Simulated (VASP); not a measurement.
# MoSe2 (P1) in VASP: single point with PBE+D3(BJ)

Aim: the single point of MoSe2 with PBE+D3(BJ).

All numbers are computed with VASP 6.6.1; they aren't measurements. Logs are shortened: lines on timing, memory, paths and dates and some standing lists are left out, and cuts for length are marked.

## (1) The cell of the first run

The typed cell holds 6 atoms: a = 3.276 Å, b = 3.276 Å, c = 12.732 Å, α = 90.00°, β = 90.00°, γ = 120.00°.

## (2) Single point, PBE+D3(BJ) (atom 3 (Se) moved +0.040 Å towards its neighbour atom 3 (Se) at 3.276 Å)

INCAR reads:

```
ALGO = Normal ; EDIFF = 1E-6
ENCUT = 500 ; GGA = PE
GGA_COMPAT = F ; ISIF = 2
ISMEAR = 0 ; IVDW = 12
LASPH = T ; LCHARG = F
LREAL = F ; LWAVE = F
NBANDS = 35 ; NELM = 120
PREC = Accurate ; SIGMA = 0.05
```

KPOINTS reads:

```
k-points
0
Gamma
  12 12 2
```

POSCAR reads:

```
MoSe2
1.0
    3.2761977916      0.0000000000      0.0000000000
   -1.6380988958      2.8372705153      0.0000000000
    0.0000000000      0.0000000000     12.7317698969
Mo Se
2 4
Direct
    0.3333333333      0.6666666667      0.2500000000
    0.6666666667      0.3333333333      0.7500000000
    0.3211240583      0.6544573916      0.6184761055
    0.6666666667      0.3333333333      0.1184761055
    0.3333333333      0.6666666667      0.8815238945
    0.6666666667      0.3333333333      0.3815238945
```

Potentials or basis: VASP PAW PBE potentials, release 64 (Mo_sv, Se).

Launch:

```sh
cat potpaw_PBE.64/Mo_sv/POTCAR potpaw_PBE.64/Se/POTCAR > POTCAR
mpirun -np 1 vasp_std > vasp.out
```

OUTCAR:

```text
EDIFF = 1E-6
   ENCUT = 500
   GGA = PE
   ISIF = 2
   ISMEAR = 0
   IVDW = 12
   LASPH = T
   LREAL = F
   NELM = 120
   PREC = Accurate
 IVDW          = 12

 ion  position               nearest neighbor table
   1  0.333  0.667  0.250-   4 2.53   6 2.53   4 2.53   6 2.53   4 2.53   6 2.53
   2  0.667  0.333  0.750-   3 2.50   5 2.53   5 2.53   5 2.53   3 2.53   3 2.55
   3  0.321  0.654  0.618-   2 2.50   2 2.53   2 2.55
   4  0.667  0.333  0.118-   1 2.53   1 2.53   1 2.53
   5  0.333  0.667  0.882-   2 2.53   2 2.53   2 2.53
   6  0.667  0.333  0.382-   1 2.53   1 2.53   1 2.53

  LATTYP: Found a hexagonal cell.
 ALAT       =     3.2761977916
 C/A-ratio  =     3.8861420179

  Lattice vectors:

 A1 = (   3.2761977916,   0.0000000000,   0.0000000000)
 A2 = (  -1.6380988958,   2.8372705153,   0.0000000000)
 A3 = (   0.0000000000,   0.0000000000,  12.7317698969)

Analysis of symmetry for initial positions (statically):
=====================================================================
 Subroutine PRICEL returns:
 Original cell was already a primitive cell.

 Routine SETGRP: Setting up the symmetry group for a
 hexagonal supercell.

 Subroutine GETGRP returns: Found  1 space group operations
 (whereof  1 operations were pure point group operations)
 out of a pool of 24 trial point group operations.

The static configuration has the point symmetry C_1 .

Analysis of symmetry for dynamics (positions and initial velocities):
=====================================================================
 Subroutine PRICEL returns:
 Original cell was already a primitive cell.

 Routine SETGRP: Setting up the symmetry group for a
 hexagonal supercell.

 Subroutine GETGRP returns: Found  1 space group operations
 (whereof  1 operations were pure point group operations)
 out of a pool of 24 trial point group operations.

The dynamic configuration has the point symmetry C_1 .

 Subroutine INISYM returns: Found  1 space group operations
 (whereof  1 operations are pure point group operations),
 and found     1 'primitive' translations

----------------------------------------------------------------------------------------

                                     Primitive cell

  volume of cell :     118.3477
[... 96 lines left out ...]
   NELM   =    120;   NELMIN=  2; NELMDL= -5     # of ELM steps
   EDIFF  = 0.1E-05   stopping-criterion for ELM
   LREAL  =      F    real-space projection
   EDIFFG = 0.1E-04   stopping-criterion for IOM
   NSW    =      0    number of steps for IOM
   IBRION =     -1    ionic relax: 0-MD 1-quasi-New 2-CG
   NFREE  =      0    steps in history (QN), initial steepest desc. (CG)
   ISIF   =      2    stress and relaxation
   ISYM   =      2    0-nonsym 1-usesym 2-fastsym
   POTIM  = 0.5000    time-step for ionic-motion
   TEBEG  =    0.0;   TEEND  =   0.0 temperature during run
   PSTRESS=    0.0 pullay stress
   NELECT =      52.0000    total number of electrons
   NUPDOWN=      -1.0000    fix difference up-down
   EMIN   =  10.00;   EMAX   =-10.00  energy-range for DOS
   EFERMI =   0.00;   METHOD = LEGACY
   ISMEAR =     0;   SIGMA  =   0.05  broadening in eV -4-tet -1-fermi 0-gaus
   EFERMI_NEDOS =   21; number of points for ismear=-14 and -15
   IALGO  =     38    algorithm
   IMIX   =      4    mixing-type and parameters
     AMIX     =   0.40;   BMIX     =  1.00
     AMIX_MAG =   1.60;   BMIX_MAG =  1.00
  volume/ion in A,a.u.               =      19.72       133.11
  Fermi-wavevector in a.u.,A,eV,Ry     =   1.244580  2.351915 21.075136  1.548979
  Thomas-Fermi vector in A             =   2.378840
   LORBIT       =      0    0 simple, 1 ext, 2 COOP (PROOUT), +10 PAW based schemes
   GGA     = PE    functional components
   LHFCALC =     F    Hartree Fock is set to
   AEXX    =    0.0000 exact exchange contribution
   IVDW    =    12    specifies the selected vdW correction
   LEPSILON=     F    determine dielectric tensor
   LRPA    =     F    only Hartree local field effects (RPA)
 non-spin polarized calculation
 Gauss-broadening in eV      SIGMA  =   0.05
  energy-cutoff  :      500.00
  volume of cell :      118.35
 maximum number of plane-waves:      3042
   NGX = 11   NGY = 11   NGZ = 47

 number of electron      52.0000006 magnetization

 Free energy of the ion-electron system (eV)
  ---------------------------------------------------
  ext. energy  EPLUGINS =         0.00000000
  ---------------------------------------------------
  free energy    TOTEN  =       -39.80029146 eV

  energy without entropy =      -39.80029146  energy(sigma->0) =      -39.80029146

 E-fermi :   7.1415     XC(G=0): -10.8348

 val. band max:        6.7330232273   @ k =   0.0000   0.0000   0.0000
 cond. band min:       7.4932575150   @ k =  -0.1667   0.3333   0.0000
 fundamental gap:      0.7602342877
 Fermi energy:         7.1414943520

 k-point     1 :       0.0000    0.0000    0.0000
  band No.  band energies     occupation
      1     -54.4679      2.00000
      2     -54.4677      2.00000
      3     -28.6402      2.00000
      4     -28.6396      2.00000
      5     -28.4427      2.00000
      6     -28.4399      2.00000
[... 901 lines left out ...]
     34      10.2383      0.00000
     35      14.0207      0.00000

 [... further k-points ...]

------------------------ aborting loop because EDIFF is reached ----------------------------------------

 Edisp (eV)   -2.87659

 E8    (eV) :    -1.2410

  FORCE on cell =-STRESS in cart. coord.  units (eV):
  Direction    XX          YY          ZZ          XY          YZ          ZX
  --------------------------------------------------------------------------------------
  -------------------------------------------------------------------------------------
  Total       0.35978     0.11161     0.27728     0.07063    -0.43160    -0.26809
  in kB       4.87061     1.51097     3.75374     0.95612    -5.84292    -3.62941
  external pressure =        3.38 kB  Pullay stress =        0.00 kB

 VOLUME and BASIS-vectors are now :
 -----------------------------------------------------------------------------
  energy-cutoff  :      500.00
  volume of cell :      118.35
      direct lattice vectors                 reciprocal lattice vectors
     3.276197792  0.000000000  0.000000000     0.305231877  0.176225706  0.000000000
    -1.638098896  2.837270515  0.000000000     0.000000000  0.352451412  0.000000000
     0.000000000  0.000000000 12.731769897     0.000000000  0.000000000  0.078543675

 POSITION                                       TOTAL-FORCE (eV/Angst)
 -----------------------------------------------------------------------------------
     -0.00000      1.89151      3.18294        -0.001228     -0.002025      0.000076
      1.63810      0.94576      9.54883        -0.180264     -0.298385      0.015179
     -0.02000      1.85687      7.87430         0.176386      0.288365     -0.048213
      1.63810      0.94576      1.50841         0.000450      0.000735     -0.032694
     -0.00000      1.89151     11.22336         0.006425      0.014225      0.033063
      1.63810      0.94576      4.85747        -0.001769     -0.002915      0.032589
 -----------------------------------------------------------------------------------
    total drift:                                0.000040      0.000049     -0.000013

  FREE ENERGIE OF THE ION-ELECTRON SYSTEM (eV)
  ---------------------------------------------------
  free  energy   TOTEN  =       -42.6768814627 eV

  energy  without entropy=      -42.6768814627  energy(sigma->0) =      -42.67688146
```

OSZICAR:

```text
N       E                     dE             d eps       ncg     rms          rms(c)
DAV:   1     0.421435056954E+03    0.42144E+03   -0.28143E+04 11552   0.135E+03
DAV:   2    -0.194374806821E+02   -0.44087E+03   -0.42586E+03 12446   0.347E+02
DAV:   3    -0.413351349642E+02   -0.21898E+02   -0.21438E+02 12370   0.686E+01
DAV:   4    -0.417268017679E+02   -0.39167E+00   -0.39021E+00 12056   0.891E+00
DAV:   5    -0.417309580352E+02   -0.41563E-02   -0.41549E-02 12090   0.941E-01    0.252E+01
DAV:   6    -0.405293504528E+02    0.12016E+01   -0.83748E+00 11109   0.182E+01    0.743E+00
DAV:   7    -0.401829686246E+02    0.34638E+00   -0.56668E+00 10880   0.130E+01    0.660E+00
DAV:   8    -0.398002926982E+02    0.38268E+00   -0.77556E-01 10883   0.564E+00    0.188E+00
DAV:   9    -0.398051468384E+02   -0.48541E-02   -0.12411E-01 11688   0.170E+00    0.106E+00
DAV:  10    -0.398000086918E+02    0.51381E-02   -0.18714E-02 11056   0.882E-01    0.174E-01
DAV:  11    -0.398002559442E+02   -0.24725E-03   -0.11497E-03 11991   0.168E-01    0.488E-02
DAV:  12    -0.398002731291E+02   -0.17185E-04   -0.97041E-05 11938   0.560E-02    0.179E-02
DAV:  13    -0.398002913275E+02   -0.18198E-04   -0.48154E-05 11380   0.350E-02    0.193E-02
DAV:  14    -0.398002914648E+02   -0.13738E-06   -0.35230E-06 10409   0.101E-02
   1 F= -.42676881E+02 E0= -.42676881E+02  d E =-.699727E-25
```

stdout:

```text
POSCAR found type information on POSCAR MoSe
 POSCAR found :  2 types and       6 ions
 scaLAPACK will be used
 LDA part: xc-table for (Slater+PW92), standard interpolation
 POSCAR, INCAR and KPOINTS ok, starting setup
 FFT: planning ... GRIDC
 FFT: planning ... GRID_SOFT
 FFT: planning ... GRID
 WAVECAR not read
 entering main loop
```

It took 13 min on 1 thread of Intel Xeon 8259CL, shared host; peak memory 0.56 GiB.

Results:

```
Free energy                : -42.6769 eV
Pressure                   : 0.3 GPa
Largest force              : 0.349 eV/Å
Band gap on the k mesh     : 0.76 eV (least direct gap 1.46 eV)
Dispersion energy per atom : -0.479 eV
```

Forces on the atoms (eV/Å):
```
Mo  -0.001 -0.002  0.000
Mo  -0.180 -0.298  0.015
Se   0.176  0.288 -0.048
Se   0.000  0.001 -0.033
Se   0.006  0.014  0.033
Se  -0.002 -0.003  0.033
```

Levels at points of the mesh, in eV from the valence-band top:
| k point | band 24 | band 25 | band 26 | band 27 | band 28 | band 29 |
| --- | --- | --- | --- | --- | --- | --- |
| (0.00, 0.00, 0.00) | -1.19 | -0.68 | 0.00 | 2.40 | 2.49 | 2.53 |
| (0.50, 0.00, 0.00) | -1.19 | -1.13 | -0.86 | 1.55 | 1.61 | 1.79 |
| (0.00, 0.50, 0.00) | -1.19 | -1.12 | -0.87 | 1.56 | 1.62 | 1.79 |
| (0.50, 0.50, 0.00) | -1.19 | -1.12 | -0.86 | 1.56 | 1.61 | 1.79 |
| (0.00, 0.00, 0.50) | -1.44 | -0.16 | -0.16 | 2.40 | 2.48 | 2.49 |
| (0.50, 0.00, 0.50) | -1.17 | -1.03 | -1.01 | 1.57 | 1.58 | 2.00 |
| (0.00, 0.50, 0.50) | -1.15 | -1.03 | -1.03 | 1.58 | 1.59 | 2.00 |
| (0.50, 0.50, 0.50) | -1.17 | -1.03 | -1.00 | 1.58 | 1.58 | 2.00 |

Caveat: the cell differs from its parent crystal (atom 3 (Se) moved +0.040 Å towards its neighbour atom 3 (Se) at 3.276 Å).
